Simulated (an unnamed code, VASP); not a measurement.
P: VASP beside the unnamed code

```xyz
2
Lattice="2.4468 0.0000 0.0052 0.0000 2.4469 0.0000 -0.0101 0.0000 4.8810" Properties=species:S:1:pos:R:3 pbc="T T T"
P     2.4443    0.0000    1.2273
P    -0.0076    0.0000    3.6589
```

Alike in both runs: functional PBE; k mesh 22 × 22 × 12; occupations gaussian, width 0.1 eV; no spin polarisation.

The unnamed code relaxed the structure, and its values are those at the end. VASP's run is a single point on that final structure, the one shown.

|  | VASP | unnamed code |
| --- | --- | --- |
| version | VASP 6.6.1 | unnamed code |
| potentials or method | VASP PAW PBE potentials, release 64 (P) | scalar-relativistic, plane waves, PAW |
| plane-wave cutoff (eV) | 520 | 420 |
| valence electrons in the cell | 10 | 10 |

|  | VASP | unnamed code | unnamed code less VASP |
| --- | --- | --- | --- |
| gap on the k mesh at the Fermi level (eV) | none | none | - |
| pressure (GPa) | -0.3 | 0.0 | +0.27 |

A gap of «none» marks a metal or a gap that the smearing closes. With one functional, cell and mesh, what is left measures potentials, basis and numerics.
